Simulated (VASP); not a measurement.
Input of a VASP 6.6.1 run:

The input POSCAR:

```
Ni
1.0
    0.0000000000      1.7756500000      1.7756500000
    1.7756500000      0.0000000000      1.7756500000
    1.7756500000      1.7756500000      0.0000000000
Ni
1
Direct
    0.0000000000      0.0000000000      0.0000000000
```

The input INCAR.step1:

```
PREC     = Accurate       # precision mode
ENCUT    = 660            # plane-wave cutoff, eV
ISMEAR   = -1             # smearing method
SIGMA    = 0.1            # smearing width, eV
LREAL    = F              # projectors in reciprocal space
LASPH    = T              # aspherical terms in the spheres
NELM     = 120            # most SCF steps
NBANDS   = 11             # bands
GGA      = PE             # functional
ALGO     = Normal         # electronic algorithm
EDIFF    = 1E-5           # SCF threshold, eV
LWAVE    = T              # write WAVECAR
LCHARG   = F              # write CHGCAR
GGA_COMPAT= F
```

INCAR.step2

```
PREC     = Accurate       # precision mode
ENCUT    = 660            # plane-wave cutoff, eV
EDIFF    = 1E-6           # SCF threshold, eV
ISMEAR   = -1             # smearing method
SIGMA    = 0.1            # smearing width, eV
LREAL    = F              # projectors in reciprocal space
LASPH    = T              # aspherical terms in the spheres
NELM     = 120            # most SCF steps
ALGO     = Normal         # electronic algorithm
ISIF     = 2              # what is computed and relaxed
LWAVE    = F              # write WAVECAR
LCHARG   = F              # write CHGCAR
METAGGA  = R2SCAN         # meta-GGA
LMIXTAU  = T            
NBANDS   = 11             # bands
ISTART   = 1            
GGA_COMPAT= F
```

The input KPOINTS:

```
regular mesh
0
Gamma
  7 7 7
```

Potentials or basis: VASP PAW PBE potentials, release 64 (Ni).

Run with:

```bash
$ cat potpaw_PBE.64/Ni/POTCAR > POTCAR
$ cp INCAR.step1 INCAR
$ mpirun -np 1 vasp_std > vasp.out
$ cp INCAR.step2 INCAR
$ mpirun -np 1 vasp_std > vasp.out
```

Question: Estimate the pressure.

Answer: -13.7 GPa.

Question: Predict the band gap on the k mesh.

Answer: Zero (band 5 reaches 8.67 eV, above the bottom of band 6 at 7.74 eV).

Caveat: the k points lie up to 0.44 Å⁻¹ apart; the PAW data sets were made with another functional, which shifts forces and pressure a little; the run has no spin polarisation. Spin polarisation is off, so any magnetic state and its effect on volume and gap are missing.

The r2SCAN single point behind this needed 19 s of wall time on one MPI rank of AMD EPYC 7R43 (Zen 3). The host was shared with other jobs, which can slow a run.
